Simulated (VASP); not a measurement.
WC, 2 atoms in the cell. The structure is hexagonal, space group P-6m2 (No. 187). The conventional cell has a = 2.917 Å, b = 2.917 Å, c = 2.839 Å, α = 90.00°, β = 90.00°, γ = 120.00°. Within 2.9 Å of W (site symmetry -6m2) lie 6 C at 2.20 Å and 2 W at 2.84 Å. Within 2.9 Å of C (site symmetry -6m2) lie 6 W at 2.20 Å and 2 C at 2.84 Å. 

| Item | Value |
| --- | --- |
| Program | VASP 6.6.1 |
| Task | relaxation of cell and atoms |
| Functional | PBE |
| Potentials or basis | VASP PAW PBE potentials, release 64 (W_sv, C) |
| Cutoff | 600 eV |
| k mesh | 21 × 21 × 20 |
| Occupations | gaussian, width 0.1 eV |
| Spin | no spin polarisation |
| Dipole correction | no |
| Further INCAR settings | ALGO = Normal; EDIFF = 1e-06; IBRION = 2; EDIFFG = -0.01; NSW = 100; ISIF = 3 |

Potentials or basis: VASP PAW PBE potentials, release 64 (W_sv, C).

Run with:

```sh
$ cat potpaw_PBE.64/W_sv/POTCAR potpaw_PBE.64/C/POTCAR > POTCAR
$ mpirun -np 1 vasp_std > vasp.out
```

Hardware: 1 thread of Intel(R) Xeon(R) Platinum 8488C (Sapphire Rapids), with other jobs on the host.

Estimate the wall time of this run.

It took 110 s on 1 thread of Intel(R) Xeon(R) Platinum 8488C (Sapphire Rapids) (shared host), peak memory 0.31 GiB. Counts: scf iterations 28, k points 528, ion steps 3.
